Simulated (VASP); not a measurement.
# Hf (P6_3/mmc) in VASP: settings compared, part 2 of 2

VASP 6.6.1.

### Step 3. Vibrations by perturbation theory, LDA

This run uses another cell than the first one, of 22.38 Å³/atom, 1.087 times its volume.

INCAR

```
SYSTEM = Hf
PREC = Accurate
ENCUT = 520
EDIFF = 1E-8
ISMEAR = -1
SIGMA = 0.05
LREAL = .False.
LASPH = .True.
NELM = 80
ALGO = Fast
ISIF = 2
LWAVE = .False.
LCHARG = .False.
GGA = CA
NBANDS = 17
IBRION = 8
NSW = 1
```

KPOINTS

```
regular mesh
0
Gamma
  7 7 4
  0 0 0
```

POSCAR

```
Hf
1.0
    3.1967000000      0.0000000000      0.0000000000
   -1.5983500000      2.7684234083      0.0000000000
    0.0000000000      0.0000000000      5.0578000000
Hf
2
Direct
    0.6666666667      0.3333333333      0.7500000000
    0.3333333333      0.6666666667      0.2500000000
```

Potentials or basis: VASP PAW LDA potentials, release 64 (Hf_pv).

On the command line:

```
cat potpaw_LDA.64/Hf_pv/POTCAR > POTCAR
mpirun -np 1 vasp_std > vasp.out
```

OUTCAR:

```text
SYSTEM = Hf
   PREC = Accurate
   ENCUT = 520
   EDIFF = 1E-8
   ISMEAR = -1
   LREAL = .False.
   LASPH = .True.
   NELM = 80
   ISIF = 2
   GGA = CA
   IBRION = 8
   NSW = 1

 ion  position               nearest neighbor table
   1  0.667  0.333  0.750-   2 3.13   2 3.13   2 3.13   2 3.13   2 3.13   2 3.13
   2  0.333  0.667  0.250-   1 3.13   1 3.13   1 3.13   1 3.13   1 3.13   1 3.13

  LATTYP: Found a hexagonal cell.
 ALAT       =     3.1967000000
 C/A-ratio  =     1.5821941377

  Lattice vectors:

 A1 = (   3.1967000000,   0.0000000000,   0.0000000000)
 A2 = (  -1.5983500000,   2.7684234083,   0.0000000000)
 A3 = (   0.0000000000,   0.0000000000,   5.0578000000)

Analysis of symmetry for initial positions (statically):
=====================================================================
 Subroutine PRICEL returns:
 Original cell was already a primitive cell.

 Routine SETGRP: Setting up the symmetry group for a
 hexagonal supercell.

 Subroutine GETGRP returns: Found 24 space group operations
 (whereof 12 operations were pure point group operations)
 out of a pool of 24 trial point group operations.

The static configuration has the point symmetry D_3d.
 The point group associated with its full space group is D_6h.

Analysis of symmetry for dynamics (positions and initial velocities):
=====================================================================
 Subroutine PRICEL returns:
 Original cell was already a primitive cell.

 Routine SETGRP: Setting up the symmetry group for a
 hexagonal supercell.

 Subroutine GETGRP returns: Found 24 space group operations
 (whereof 12 operations were pure point group operations)
 out of a pool of 24 trial point group operations.

The dynamic configuration has the point symmetry D_3d.
 The point group associated with its full space group is D_6h.

 Subroutine INISYM returns: Found 24 space group operations
 (whereof 12 operations are pure point group operations),
 and found     1 'primitive' translations

----------------------------------------------------------------------------------------

                                     Primitive cell

  volume of cell :      44.7606

  direct lattice vectors                    reciprocal lattice vectors
     3.196700000  0.000000000  0.000000000     0.312822598  0.180608211  0.000000000
    -1.598350000  2.768423408  0.000000000     0.000000000  0.361216423  0.000000000
     0.000000000  0.000000000  5.057800000     0.000000000  0.000000000  0.197714421

  length of vectors
     3.196700000  3.196700000  5.057800000     0.361216423  0.361216423  0.197714421

[... 127 lines left out ...]

  energy without entropy =      -21.30083730  energy(sigma->0) =      -21.30829945

 E-fermi :   4.8544     XC(G=0): -11.4695

 val. band max:        4.7936647678   @ k =   0.1429  -0.0000   0.0000
 cond. band min:       4.9122658283   @ k =   0.1429  -0.0000   0.0000
 fundamental gap:      0.1186010605
 Fermi energy:         4.8544419702

 k-point     1 :       0.0000    0.0000    0.0000
  band No.  band energies     occupation
      1     -26.1467      2.00000
      2     -25.4007      2.00000
      3     -25.4007      2.00000
      4     -25.2701      2.00000
      5     -25.2701      2.00000
      6     -25.2618      2.00000
[... 459 lines left out ...]
      6     -25.4073      2.00000
[... 9 lines left out ...]
     16      10.1015      0.00000
     17      12.5538      0.00000

------------------------ aborting loop because EDIFF is reached ----------------------------------------

  FORCE on cell =-STRESS in cart. coord.  units (eV):
  Direction    XX          YY          ZZ          XY          YZ          ZX
  --------------------------------------------------------------------------------------
  -------------------------------------------------------------------------------------
  Total       -2.1323253     -2.1323253     -1.9173907      0.0000000      0.0000000      0.0000000
  in kB      -76.3252067    -76.3252067    -68.6317637      0.0000000      0.0000000      0.0000000
  external PRESSURE =     -73.7607257 kB  Pullay stress =       0.0000000 kB

 VOLUME and BASIS-vectors are now :
 -----------------------------------------------------------------------------
  energy-cutoff  :      520.00
  volume of cell :       44.76
      direct lattice vectors                 reciprocal lattice vectors
     3.196700000  0.000000000  0.000000000     0.312822598  0.180608211  0.000000000
    -1.598350000  2.768423408  0.000000000     0.000000000  0.361216423  0.000000000
     0.000000000  0.000000000  5.057800000     0.000000000  0.000000000  0.197714421

 POSITION                                       TOTAL-FORCE (eV/Angst)
 -----------------------------------------------------------------------------------
      1.59835      0.92281      3.79335         0.000000     -0.000000      0.000000
     -0.00000      1.84562      1.26445        -0.000000      0.000000      0.000000
 -----------------------------------------------------------------------------------
    total drift:                               -0.000000      0.000000     -0.000000

  FREE ENERGIE OF THE ION-ELECTRON SYSTEM (eV)
  ---------------------------------------------------
  free  energy   TOTEN  =       -21.3157616104 eV

  energy  without entropy=      -21.3008372956  energy(sigma->0) =      -21.30829945

[... ionic steps 2 to 3 ...]

--------------------------------------- Ionic step        4  -------------------------------------------

------------------------ aborting loop because EDIFF is reached ----------------------------------------

[... ionic steps 5 to 5 ...]

--------------------------------------- Ionic step        6  -------------------------------------------

 Free energy of the ion-electron system (eV)
  ---------------------------------------------------
  ---------------------------------------------------
  free energy    TOTEN  =        -0.24970284 eV

  energy without entropy =       -0.24970284

------------------------ aborting loop because EDIFF is reached ----------------------------------------

 INTERNAL STRAIN TENSOR  FOR ION    1  DIRECTION 3   (eV/Angst):
 -----------------------------------------------------------------------------
    -0.06725  0.00000  0.00000
     0.00000 -0.06725 -0.00000
    -0.00000  0.00000  0.13203

 INTERNAL STRAIN TENSOR FOR ION    2 for displacements in x,y,z  (eV/Angst):
          X           Y           Z          XY          YZ          ZX
  --------------------------------------------------------------------------------
  x     0.00000     0.00000     0.00000    -3.87547     0.00000     0.00000
  y    -3.87547     3.87547    -0.00000     0.00000     0.00000     0.00000
  z     0.00000     0.00000    -0.00000     0.00000     0.00000    -0.00000

 SECOND DERIVATIVES (NOT SYMMETRIZED)
 ------------------------------------
               1X          1Y          1Z          2X          2Y          2Z
  1X    -1.148584    0.000000    0.000000    1.148584    0.000000    0.000000
  1Y     0.000000   -1.148584    0.000000    0.000000    1.148584    0.000000
  1Z     0.000000    0.000000   -1.900328   -0.000000    0.000000    1.900328
  2X     1.148584    0.000000    0.000000   -1.148584    0.000000    0.000000
  2Y     0.000000    1.148584    0.000000    0.000000   -1.148584    0.000000
  2Z    -0.000000    0.000000    1.900328    0.000000    0.000000   -1.900328

 Eigenvectors and eigenvalues of the dynamical matrix
 ----------------------------------------------------

   1 f  =    2.281251 THz    14.333524 2PiTHz   76.094347 cm-1     9.434492 meV
             X         Y         Z           dx          dy          dz
      1.598350  0.922808  3.793350    -0.000000    0.000000    0.707107
     -0.000000  1.845616  1.264450     0.000000    0.000000   -0.707107
[... 21 lines left out ...]
   6 f  =    0.000000 THz     0.000000 2PiTHz    0.000000 cm-1     0.000000 meV
             X         Y         Z           dx          dy          dz
      1.598350  0.922808  3.793350    -0.706091    0.037882   -0.000000
     -0.000000  1.845616  1.264450    -0.706091    0.037882    0.000000

--------------------------------------------------------------------------------------------------------

 ELASTIC MODULI CONTR FROM IONIC RELAXATION (kBar)
 Direction    XX          YY          ZZ          XY          YZ          ZX
 --------------------------------------------------------------------------------
 XX        -468.0595    468.0595     -0.0000      0.0000      0.0000     -0.0000
 YY         468.0595   -468.0595      0.0000     -0.0000     -0.0000      0.0000
 ZZ          -0.0000      0.0000     -0.0000      0.0000      0.0000     -0.0000
 XY           0.0000     -0.0000      0.0000   -468.0595      0.0000     -0.0000
 YZ           0.0000     -0.0000      0.0000      0.0000     -0.0000      0.0000
 ZX          -0.0000      0.0000     -0.0000     -0.0000      0.0000     -0.0000
 --------------------------------------------------------------------------------
```

stdout:

```text
POSCAR found type information on POSCAR Hf
 POSCAR found :  1 types and       2 ions
 scaLAPACK will be used
 LDA part: xc-table for (Slater(with rela. corr.)+CA(PZ))
 , standard interpolation
 POSCAR, INCAR and KPOINTS ok, starting setup
 FFT: planning ... GRIDC
 FFT: planning ... GRID_SOFT
 FFT: planning ... GRID
 WAVECAR not read
 entering main loop
 Linear response reoptimize wavefunctions to high precision
 Linear response DOF=           2
 Linear response progress:
 first order change of Fermi-energy  -0.90127E-05
 force on displaced ion       1 direction 1 :  -1.149   0.001   0.000
 Linear response progress:
 first order change of Fermi-energy  -0.68503E-04
 force on displaced ion       1 direction 3 :   0.000  -0.000  -1.900
 Linear response finished
```

Run time: 2.8 min. Hardware: 1 thread of Intel Xeon 6975P-C (Granite Rapids), shared host; peak memory 0.23 GiB.

Results:

```yaml
Highest_phonon_frequency_at_Γ: 76 cm⁻¹
```

Phonon frequencies in cm⁻¹ (negative: imaginary):
| q point | frequencies |
| --- | --- |
| (0.000, 0.000, 0.000) | 0 0 0 59 59 76 |

Caveat: the cell wasn't relaxed at this level first, which shifts response properties; spin-orbit coupling is left out, which moves the levels of the heavy elements.

### Step 4. Vibrations by perturbation theory, PBEsol

This run uses another cell than the first one, of 22.38 Å³/atom, 1.087 times its volume.

INCAR

```
ALGO     = Fast           # electronic algorithm
EDIFF    = 1E-8           # SCF threshold, eV
ENCUT    = 520            # plane-wave cutoff, eV
GGA      = PS             # functional
IBRION   = 8              # ionic algorithm
ISIF     = 2              # what is computed and relaxed
ISMEAR   = -1             # smearing method
LASPH    = T              # aspherical terms in the spheres
LCHARG   = F              # write CHGCAR
LREAL    = F              # projectors in reciprocal space
LWAVE    = F              # write WAVECAR
NBANDS   = 17             # bands
NELM     = 60             # most SCF steps
NSW      = 1              # ionic steps
PREC     = Accurate       # precision mode
SIGMA    = 0.05           # smearing width, eV
```

KPOINTS

```
k-points
0
Gamma
  8 8 6
```

POSCAR is that of step 3.

Potentials or basis: VASP PAW PBE potentials, release 64 (Hf_pv).

On the command line:

```
cat potpaw_PBE.64/Hf_pv/POTCAR > POTCAR
mpirun -np 1 vasp_std > vasp.out
```

OUTCAR:

```text
EDIFF = 1E-8
   ENCUT = 520
   GGA = PS
   IBRION = 8
   ISIF = 2
   ISMEAR = -1
   LASPH = T
   LREAL = F
   NELM = 60
   NSW = 1
   PREC = Accurate

 ion  position               nearest neighbor table
   1  0.667  0.333  0.750-   2 3.13   2 3.13   2 3.13   2 3.13   2 3.13   2 3.13
   2  0.333  0.667  0.250-   1 3.13   1 3.13   1 3.13   1 3.13   1 3.13   1 3.13

  LATTYP: Found a hexagonal cell.
 ALAT       =     3.1967000000
 C/A-ratio  =     1.5821941377

  Lattice vectors:

 A1 = (   3.1967000000,   0.0000000000,   0.0000000000)
 A2 = (  -1.5983500000,   2.7684234083,   0.0000000000)
 A3 = (   0.0000000000,   0.0000000000,   5.0578000000)

Analysis of symmetry for initial positions (statically):
=====================================================================
 Subroutine PRICEL returns:
 Original cell was already a primitive cell.

 Routine SETGRP: Setting up the symmetry group for a
[... 722 lines left out ...]
  x    -0.00000     0.00000     0.00000    -2.61574     0.00000     0.00000
  y    -2.61574     2.61574     0.00000     0.00000     0.00000     0.00000
  z    -0.00000     0.00000    -0.00000     0.00000     0.00000    -0.00000

 SECOND DERIVATIVES (NOT SYMMETRIZED)
 ------------------------------------
               1X          1Y          1Z          2X          2Y          2Z
  1X    -1.880214    0.000000    0.000000    1.880214   -0.000000    0.000000
  1Y    -0.000000   -1.880214    0.000000    0.000000    1.880214    0.000000
  1Z     0.000000    0.000000   -3.548138    0.000000    0.000000    3.548138
  2X     1.880214   -0.000000    0.000000   -1.880214    0.000000    0.000000
  2Y     0.000000    1.880214    0.000000   -0.000000   -1.880214    0.000000
  2Z     0.000000    0.000000    3.548138    0.000000    0.000000   -3.548138

 Eigenvectors and eigenvalues of the dynamical matrix
 ----------------------------------------------------

   1 f  =    3.117160 THz    19.585692 2PiTHz  103.977256 cm-1    12.891531 meV
             X         Y         Z           dx          dy          dz
      1.598350  0.922808  3.793350     0.000000   -0.000000   -0.707107
     -0.000000  1.845616  1.264450    -0.000000    0.000000    0.707107
[... 11 lines left out ...]
   4 f  =    0.000000 THz     0.000000 2PiTHz    0.000001 cm-1     0.000000 meV
             X         Y         Z           dx          dy          dz
      1.598350  0.922808  3.793350     0.038046   -0.137852    0.692495
     -0.000000  1.845616  1.264450     0.038046   -0.137852    0.692495

   5 f/i=    0.000000 THz     0.000000 2PiTHz    0.000000 cm-1     0.000000 meV
             X         Y         Z           dx          dy          dz
      1.598350  0.922808  3.793350     0.419150   -0.553678   -0.133247
     -0.000000  1.845616  1.264450     0.419150   -0.553678   -0.133247

   6 f/i=    0.000000 THz     0.000000 2PiTHz    0.000001 cm-1     0.000000 meV
             X         Y         Z           dx          dy          dz
      1.598350  0.922808  3.793350    -0.568213   -0.417658   -0.051923
     -0.000000  1.845616  1.264450    -0.568213   -0.417658   -0.051923

--------------------------------------------------------------------------------------------------------

 ELASTIC MODULI CONTR FROM IONIC RELAXATION (kBar)
 Direction    XX          YY          ZZ          XY          YZ          ZX
 --------------------------------------------------------------------------------
 XX        -130.2552    130.2552      0.0000      0.0000      0.0000     -0.0000
 YY         130.2552   -130.2552     -0.0000     -0.0000      0.0000      0.0000
 ZZ           0.0000     -0.0000     -0.0000     -0.0000      0.0000     -0.0000
 XY           0.0000     -0.0000     -0.0000   -130.2552      0.0000      0.0000
 YZ           0.0000      0.0000      0.0000      0.0000     -0.0000      0.0000
 ZX          -0.0000      0.0000     -0.0000      0.0000      0.0000     -0.0000
 --------------------------------------------------------------------------------
```

stdout:

```text
POSCAR found type information on POSCAR Hf
 POSCAR found :  1 types and       2 ions
 scaLAPACK will be used
 -----------------------------------------------------------------------------
|                                                                             |
|                                                                             |
|     You enforced a specific xc type in the INCAR file but a different       |
|     I HOPE YOU KNOW WHAT YOU ARE DOING!                                     |
|                                                                             |
 -----------------------------------------------------------------------------

 LDA part: xc-table for (Slater+PW92), standard interpolation
 POSCAR, INCAR and KPOINTS ok, starting setup
 FFT: planning ... GRIDC
 FFT: planning ... GRID_SOFT
 FFT: planning ... GRID
 WAVECAR not read
 entering main loop
 Linear response reoptimize wavefunctions to high precision
 Linear response DOF=           2
 Linear response progress:
 first order change of Fermi-energy  -0.15564E-04
 force on displaced ion       1 direction 1 :  -1.880  -0.000   0.000
 Linear response progress:
 first order change of Fermi-energy  -0.15377E-03
 force on displaced ion       1 direction 3 :   0.000   0.000  -3.548
 Linear response finished
```

Wall time 5.6 min (1 thread of Intel Xeon Platinum 8259CL at 2.50GHz (Skylake/Cascade Lake), shared host); peak memory 0.32 GiB.

What came out:

```
Highest phonon frequency at Γ : 104 cm⁻¹
```

Phonon frequencies in cm⁻¹ (negative: imaginary):
```
              q point      frequencies
(0.000, 0.000, 0.000)  0 0 0 76 76 104
```

Caveat: the cell wasn't relaxed at this level first, which shifts response properties; the PAW data sets were made with another functional, which shifts forces and pressure a little; spin-orbit coupling is left out, which moves the levels of the heavy elements.

### Step 5. Elastic constants, LDA

This run uses another cell than the first one, of 22.38 Å³/atom, 1.087 times its volume.

INCAR

```
SYSTEM = Hf
ALGO     = Fast           ! electronic algorithm
EDIFF    = 1E-8           ! SCF threshold, eV
ENCUT    = 600            ! plane-wave cutoff, eV
IBRION   = 6              ! ionic algorithm
ISIF     = 3              ! what is computed and relaxed
ISMEAR   = -1             ! smearing method
LASPH    = .TRUE.         ! aspherical terms in the spheres
LCHARG   = .FALSE.        ! write CHGCAR
LREAL    = .FALSE.        ! projectors in reciprocal space
LWAVE    = .FALSE.        ! write WAVECAR
NBANDS   = 17             ! bands
NELM     = 60             ! most SCF steps
NFREE    = 2            
NSW      = 1              ! ionic steps
POTIM    = 0.015          ! step
PREC     = Accurate       ! precision mode
SIGMA    = 0.05           ! smearing width, eV
```

KPOINTS

```
k-points
0
G
  7 7 4
  0 0 0
```

POSCAR is that of step 4.

Potentials or basis: VASP PAW LDA potentials, release 64 (Hf_pv).

On the command line:

```
cat potpaw_LDA.64/Hf_pv/POTCAR > POTCAR
mpirun -np 1 vasp_std > vasp.out
```

Run time: 4.9 min. Hardware: 1 thread of Intel Xeon 6975P-C (Granite Rapids), shared host; peak memory 0.24 GiB.

Results (log left out):

```
Voigt bulk modulus            : 95 GPa
Highest phonon frequency at Γ : 76 cm⁻¹
```

Phonon frequencies in cm⁻¹ (negative: imaginary):
```
              q point     frequencies
(0.000, 0.000, 0.000)  0 0 0 59 59 76
```

Elastic tensor in Voigt notation (GPa, in the Cartesian axes of the cell as first typed):
```
125  99  64   0   0   0
 99 125  64   0   0   0
 64  64 153   0   0   0
  0   0   0  47   0   0
  0   0   0   0  47   0
  0   0   0   0   0  13
```

Clamped-ion elastic tensor (GPa):
```
165  59  64   0   0   0
 59 165  64   0   0   0
 64  64 153   0   0   0
  0   0   0  47   0   0
  0   0   0   0  47   0
  0   0   0   0   0  53
```

On the elastic constants: the pressures along x, y and z are −7.6, −7.6 and −6.9 GPa, from OUTCAR's first "in kB" line. That line isn't among those quoted here. By the convention of its IBRION = 6 tables, VASP leaves the pressure out of the nine constants of the upper-left block (C11, C12, …, C33). The slopes of stress against strain, which give the moduli and decide stability, include it. So each of those nine had the mean of the pressures along its two axes added, and the others, such as C44, are unchanged. For a stress that isn't hydrostatic this is approximate, and the constants may still be off by about 0.77 GPa. That makes C11 125 GPa in place of 132, and the Voigt bulk modulus 95 GPa in place of 103.

Caveat: the cell is under stress, which shifts elastic constants; spin-orbit coupling is left out, which moves the levels of the heavy elements.
